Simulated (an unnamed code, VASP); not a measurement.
## Al2BP3 in VASP and in the unnamed code

INCAR

```
SYSTEM = Al2BP3
ALGO = Normal
EDIFF = 1E-7
EDIFFG = -0.01
ENCUT = 600
GGA = PE
IBRION = 2
ISIF = 3
ISMEAR = 0
LASPH = .True.
LCHARG = .False.
LREAL = .False.
LWAVE = .False.
NELM = 80
NSW = 100
PREC = Accurate
SIGMA = 0.02
```

KPOINTS

```
k-points
0
Gamma
  12 12 4
  0 0 0
```

File POSCAR:

```
Al2BP3
1.0
    3.6697556020      0.0000000000      0.0000000000
   -1.8348778010      3.1781015770      0.0000000000
    0.0000000000      0.0000000000      9.1726712146
Al B P
2 1 3
Direct
    0.3333333333      0.6666666667      0.6801340632
    0.6666666667      0.3333333333      0.3222794590
    0.0000000000      0.0000000000      0.0062809961
    0.3333333333      0.6666666667      0.9396966842
    0.6666666667      0.3333333333      0.5799325125
    0.0000000000      0.0000000000      0.2216762849
```

Input for the unnamed code:

```yaml
crystal:
  lattice:
    - [3.669755602, 0.0, 0.0]
    - [-1.834877801, 3.178101577, 0.0]
    - [0.0, 0.0, 9.1726712146]
  atoms:
    - { symbol: Al, position: [0.3333333333, 0.6666666667, 0.6801340632] }
    - { symbol: Al, position: [0.6666666667, 0.3333333333, 0.322279459] }
    - { symbol: B, position: [0.0, 0.0, 0.0062809961] }
    - { symbol: P, position: [0.3333333333, 0.6666666667, 0.9396966842] }
    - { symbol: P, position: [0.6666666667, 0.3333333333, 0.5799325125] }
    - { symbol: P, position: [0.0, 0.0, 0.2216762849] }
basis:
  ecutwfc: 420
kpoints:
  mp_grid: { grid: [12, 12, 4] }
hamiltonian:
  xc: pbe
scf:
  occupations: { method: gaussian, width: 0.02 }
output:
  forces: true
  stress: true
  eigenvalues: true
  write_density: true
  write_potential: true
  elf: true
  volumetric_format: npy
relax:
  adjacent_minimum: "off"
  f_tol: 0.01
  max_steps: 80
  cell: { stress_tol: 0.05 }
```

Alike in both runs: task relaxation of cell and atoms; functional PBE; k mesh 12 × 12 × 4; occupations gaussian, width 0.02 eV; no spin polarisation.

|  | VASP | unnamed code |
| --- | --- | --- |
| version | VASP 6.6.1 | unnamed code |
| potentials or method | VASP PAW PBE potentials, release 64 (Al, B, P) | scalar-relativistic, plane waves, PAW |
| plane-wave cutoff (eV) | 600 | 420 |
| valence electrons in the cell | 24 | 24 |

VASP gave:

| Quantity | Value |
| --- | --- |
| gap on the k mesh at the Fermi level, each at its own relaxed structure (eV) | 1.06 |
| relaxed volume (Å³/atom) | 17.82 |
| relaxed length of the cell vector where the two differ most in proportion (Å) | 3.668 |

**Question.** What did the unnamed code give for the same quantities?

**Answer.** gap on the k mesh at the Fermi level, each at its own relaxed structure (eV): 1.07; relaxed volume (Å³/atom): 17.84; relaxed length of the cell vector where the two differ most in proportion (Å): 3.669.

Time and hardware:

|  | VASP | unnamed code |
| --- | --- | --- |
| wall time | not given | 51 s |
| run on | 1 core | 1 thread |
| processor | Intel Xeon 6975P-C (Granite Rapids) | Arm Neoverse V2 |
| launch command | `mpirun -np 1 vasp_std > vasp.out` | `dft run input.yaml --threads 1 --pin off --max-ram 2560MiB --backend cpu --events-out ev --progress --plain --runs-dir out` |

Each run was timed once on a host shared with other jobs, which can slow it. The unnamed code's time covers its whole relaxation, of 4 steps. The unnamed code was a development build.
